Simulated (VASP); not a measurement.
# SnO2 (I4_1/amd) in VASP: relaxation of shape and atoms at fixed volume with PBE

Aim: the relaxation of shape and atoms at fixed volume of SnO2 with PBE.

Program: VASP 6.6.1. These are calculated values, not measurements. Logs are shortened: lines on timing, memory, paths and dates and some standing lists are left out, and cuts for length are marked.

### 1 The cell of the first run

Symmetry: I4_1/amd, No. 141, tetragonal system. Conventional cell: a = 3.918 Å, b = 3.918 Å, c = 9.757 Å, α = 90.00°, β = 90.00°, γ = 90.00°. Within 2.7 Å of Sn (site symmetry -4m2) lie 6 O at 2.00 to 2.03 Å. Within 2.7 Å of O (site symmetry 2mm) lie 3 Sn at 2.00 to 2.03 Å and 2 O at 2.55 Å.

### 2 Relaxation of shape and atoms at fixed volume, PBE (12.48 Å³/atom)

Input file INCAR:

```
SYSTEM = SnO2
PREC     = Accurate       ! precision mode
ENCUT    = 600            ! plane-wave cutoff, eV
EDIFF    = 1E-6           ! SCF threshold, eV
ISMEAR   = 0              ! smearing method
SIGMA    = 0.02           ! smearing width, eV
LREAL    = .FALSE.        ! projectors in reciprocal space
LASPH    = .TRUE.         ! aspherical terms in the spheres
NELM     = 100            ! most SCF steps
ALGO     = Normal         ! electronic algorithm
ISIF     = 4              ! what is computed and relaxed
LWAVE    = .FALSE.        ! write WAVECAR
LCHARG   = .FALSE.        ! write CHGCAR
GGA      = PE             ! functional
IBRION   = 2              ! ionic algorithm
NSW      = 50             ! ionic steps
EDIFFG   = -0.01          ! ionic threshold
```

Input file KPOINTS:

```
regular mesh
0
G
  10 10 10
  0 0 0
```

Input file POSCAR:

```
SnO2
1.0
   -1.9587804189      1.9587804189      4.8785908527
    1.9587804189     -1.9587804189      4.8785908527
    1.9587804189      1.9587804189     -4.8785908527
Sn O
2 4
Direct
    0.7500000000      0.2500000000      0.5000000000
    0.0000000000      0.0000000000      0.0000000000
    0.7914390630      0.7914390630      0.0000000000
    0.9585609370      0.4585609370      0.5000000000
    0.2085609370      0.2085609370      0.0000000000
    0.5414390630      0.0414390630      0.5000000000
```

Potentials or basis: VASP PAW PBE potentials, release 64 (Sn_d, O).

Command:

```
cat potpaw_PBE.64/Sn_d/POTCAR potpaw_PBE.64/O/POTCAR > POTCAR
mpirun -np 1 vasp_std > vasp.out
```

OUTCAR:

```text
SYSTEM = SnO2
   PREC = Accurate
   ENCUT = 600
   EDIFF = 1E-6
   ISMEAR = 0
   LREAL = .FALSE.
   LASPH = .TRUE.
   NELM = 100
   ISIF = 4
   GGA = PE
   IBRION = 2
   NSW = 50
   EDIFFG = -0.01

 ion  position               nearest neighbor table
   1  0.750  0.250  0.500-   3 2.00   5 2.00   3 2.00   5 2.00   4 2.03   6 2.03   2 3.13   2 3.13
                             2 3.13   2 3.13
   2  0.000  0.000  0.000-   6 2.00   4 2.00   6 2.00   4 2.00   3 2.03   5 2.03   1 3.13   1 3.13
                             1 3.13   1 3.13
   3  0.791  0.791  0.000-   1 2.00   1 2.00   2 2.03
   4  0.959  0.459  0.500-   2 2.00   2 2.00   1 2.03
   5  0.209  0.209  0.000-   1 2.00   1 2.00   2 2.03
   6  0.541  0.041  0.500-   2 2.00   2 2.00   1 2.03

  LATTYP: Found a body centered tetragonal cell.
 ALAT       =     3.9175608378
 C/A-ratio  =     2.4906267214

  Lattice vectors:

 A1 = (  -1.9587804189,   1.9587804189,   4.8785908527)
 A2 = (   1.9587804189,  -1.9587804189,   4.8785908527)
 A3 = (   1.9587804189,   1.9587804189,  -4.8785908527)

Analysis of symmetry for initial positions (statically):
=====================================================================
 Subroutine PRICEL returns:
 Original cell was already a primitive cell.

 Routine SETGRP: Setting up the symmetry group for a
 body centered tetragonal supercell.

 Subroutine GETGRP returns: Found 16 space group operations
 (whereof  8 operations were pure point group operations)
 out of a pool of 16 trial point group operations.

The static configuration has the point symmetry D_2d.
 The point group associated with its full space group is D_4h.

Analysis of symmetry for dynamics (positions and initial velocities):
=====================================================================
 Subroutine PRICEL returns:
 Original cell was already a primitive cell.

 Routine SETGRP: Setting up the symmetry group for a
 body centered tetragonal supercell.

 Subroutine GETGRP returns: Found 16 space group operations
 (whereof  8 operations were pure point group operations)
 out of a pool of 16 trial point group operations.

The dynamic configuration has the point symmetry D_2d.
 The point group associated with its full space group is D_4h.

 Subroutine INISYM returns: Found 16 space group operations
 (whereof  8 operations are pure point group operations),
 and found     1 'primitive' translations

----------------------------------------------------------------------------------------

                                     Primitive cell

[... 110 lines left out ...]
   NUPDOWN=      -1.0000    fix difference up-down
   EMIN   =  10.00;   EMAX   =-10.00  energy-range for DOS
   EFERMI =   0.00;   METHOD = LEGACY
   ISMEAR =     0;   SIGMA  =   0.02  broadening in eV -4-tet -1-fermi 0-gaus
   EFERMI_NEDOS =   21; number of points for ismear=-14 and -15
   IALGO  =     38    algorithm
   IMIX   =      4    mixing-type and parameters
     AMIX     =   0.40;   BMIX     =  1.00
     AMIX_MAG =   1.60;   BMIX_MAG =  1.00
  volume/ion in A,a.u.               =      12.48        84.21
  Fermi-wavevector in a.u.,A,eV,Ry     =   1.449775  2.739678 28.597377  2.101848
  Thomas-Fermi vector in A             =   2.567463
   LORBIT       =      0    0 simple, 1 ext, 2 COOP (PROOUT), +10 PAW based schemes
   GGA     = PE    functional components
   LHFCALC =     F    Hartree Fock is set to
   AEXX    =    0.0000 exact exchange contribution
   IVDW    =     0    specifies the selected vdW correction
   LEPSILON=     F    determine dielectric tensor
   LRPA    =     F    only Hartree local field effects (RPA)
 conjugate gradient relaxation of ions
 non-spin polarized calculation
 Gauss-broadening in eV      SIGMA  =   0.02
  energy-cutoff  :      600.00
  volume of cell :       74.87
 maximum number of plane-waves:      2525
 NGX is ok and might be reduce to    48

--------------------------------------- Ionic step        1  -------------------------------------------

 number of electron      52.0000002 magnetization

 Free energy of the ion-electron system (eV)
  ---------------------------------------------------
  ext. energy  EPLUGINS =         0.00000000
  ---------------------------------------------------
  free energy    TOTEN  =       -36.26484241 eV

  energy without entropy =      -36.26484241  energy(sigma->0) =      -36.26484241

------------------------ aborting loop because EDIFF is reached ----------------------------------------

  FORCE on cell =-STRESS in cart. coord.  units (eV):
  Direction    XX          YY          ZZ          XY          YZ          ZX
  --------------------------------------------------------------------------------------
  -------------------------------------------------------------------------------------
  Total       11.3483028     11.3483028     11.9618396      0.0000000      0.0000000      0.0000000
  in kB      242.8374151    242.8374151    255.9662226      0.0000000      0.0000000      0.0000000
  external PRESSURE =     247.2136843 kB  Pullay stress =       0.0000000 kB
[... 307 lines left out ...]
--------------------------------------- Ionic step        9  -------------------------------------------

 number of electron      51.9999997 magnetization

 Free energy of the ion-electron system (eV)
  ---------------------------------------------------
  ext. energy  EPLUGINS =         0.00000000
  ---------------------------------------------------
  free energy    TOTEN  =       -36.28075716 eV

  energy without entropy =      -36.28075716  energy(sigma->0) =      -36.28075716

 E-fermi :   5.2855     XC(G=0): -10.7907

 val. band max:        5.1119050441   @ k =   0.3000   0.3000   0.2000
 cond. band min:       7.4518837578   @ k =   0.0000   0.0000   0.0000
 fundamental gap:      2.3399787137
 Fermi energy:         5.2854855985

 k-point     1 :       0.0000    0.0000    0.0000
  band No.  band energies     occupation
      1     -15.6379      2.00000
      2     -15.5550      2.00000
      3     -15.3915      2.00000
      4     -14.5802      2.00000
      5     -14.4761      2.00000
      6     -14.4761      2.00000
[... 805 lines left out ...]
     30      14.1241      0.00000
     31      14.9681      0.00000

 [... further k-points ...]

------------------------ aborting loop because EDIFF is reached ----------------------------------------

  FORCE on cell =-STRESS in cart. coord.  units (eV):
  Direction    XX          YY          ZZ          XY          YZ          ZX
  --------------------------------------------------------------------------------------
  -------------------------------------------------------------------------------------
  Total       10.5970285     10.5970285     10.6165839      0.0000000      0.0000000      0.0000000
  in kB      226.7612225    226.7612225    227.1796796      0.0000000      0.0000000      0.0000000
  external PRESSURE =     226.9007082 kB  Pullay stress =       0.0000000 kB
[... 21 lines left out ...]
  FREE ENERGIE OF THE ION-ELECTRON SYSTEM (eV)
  ---------------------------------------------------
  free  energy   TOTEN  =       -36.2807571583 eV

  energy  without entropy=      -36.2807571583  energy(sigma->0) =      -36.28075716

 reached required accuracy - stopping structural energy minimisation
```

OSZICAR:

```text
N       E                     dE             d eps       ncg     rms          rms(c)
DAV:   1     0.716358105657E+03    0.71636E+03   -0.28611E+04  6743   0.285E+03
DAV:   2     0.669158371735E+02   -0.64944E+03   -0.62548E+03  7197   0.744E+02
[... 69 lines left out ...]
       N       E                     dE             d eps       ncg     rms          rms(c)
DAV:   1    -0.362806714766E+02   -0.80958E-05   -0.45199E-02  6907   0.131E+00    0.504E-02
DAV:   2    -0.362807825936E+02   -0.11112E-03   -0.14790E-03  7842   0.292E-01    0.260E-02
DAV:   3    -0.362807634711E+02    0.19123E-04   -0.27194E-05  8796   0.557E-02    0.144E-02
DAV:   4    -0.362807566904E+02    0.67806E-05   -0.22029E-05  8268   0.524E-02    0.236E-03
DAV:   5    -0.362807571583E+02   -0.46787E-06   -0.80355E-06  6940   0.242E-02
   9 F= -.36280757E+02 E0= -.36280757E+02  d E =-.215694E-04
```

CONTCAR:

```text
SnO2
   1.00000000000000
    -1.9720087351898219    1.9720087351898219    4.8133587995625762
     1.9720087351898219   -1.9720087351898219    4.8133587995625762
     1.9720087351898219    1.9720087351898219   -4.8133587995625762
  Sn              O
     2     4
Direct
     0.7500000000000000    0.2500000000000000    0.5000000000000000
     0.0000000000000000    0.0000000000000000    0.0000000000000000
     0.7876313393047631    0.7876313393047631    0.0000000000000000
     0.9623686606952369    0.4623686606952369    0.5000000000000000
     0.2123686606952368    0.2123686606952368    0.0000000000000000
     0.5376313393047631    0.0376313393047632    0.5000000000000000

  0.00000000E+00  0.00000000E+00  0.00000000E+00
  0.00000000E+00  0.00000000E+00  0.00000000E+00
  0.00000000E+00  0.00000000E+00  0.00000000E+00
  0.00000000E+00  0.00000000E+00  0.00000000E+00
  0.00000000E+00  0.00000000E+00  0.00000000E+00
  0.00000000E+00  0.00000000E+00  0.00000000E+00
```

It took 60 min on 1 thread of Intel Xeon 8259CL, shared host; peak memory 0.47 GiB.

Results:

```yaml
Free_energy: -36.2808 eV
Energy_gained_by_relaxing: 2.7 meV/atom
Ionic_steps: 9
Pressure_after_relaxing: 22.7 GPa
Band_gap_on_the_k_mesh: 2.34 eV (least direct gap 3.01 eV)
```

The path:
```csv
step,energy change (eV),largest force (eV/Å),pressure (GPa),volume (Å³)
1,0.0000,0.2783,24.72,74.87
2,-0.0051,0.0291,23.77,74.87
3,-0.0060,0.0540,24.02,74.87
4,-0.0101,0.0440,23.73,74.87
5,-0.0159,0.0154,22.82,74.87
6,-0.0159,0.0136,22.75,74.87
7,-0.0159,0.0124,22.73,74.87
8,-0.0158,0.0274,22.60,74.87
9,-0.0159,0.0004,22.69,74.87
```

Final structure:
```
Sn O
1.0
    -1.97201    1.97201    4.81336
     1.97201   -1.97201    4.81336
     1.97201    1.97201   -4.81336
Sn O
2 4
Direct
  0.75000 0.25000 0.50000
  0.00000 0.00000 0.00000
  0.78763 0.78763 0.00000
  0.96237 0.46237 0.50000
  0.21237 0.21237 0.00000
  0.53763 0.03763 0.50000
```

Caveat: spin-orbit coupling is left out, which moves the levels of the heavy elements.
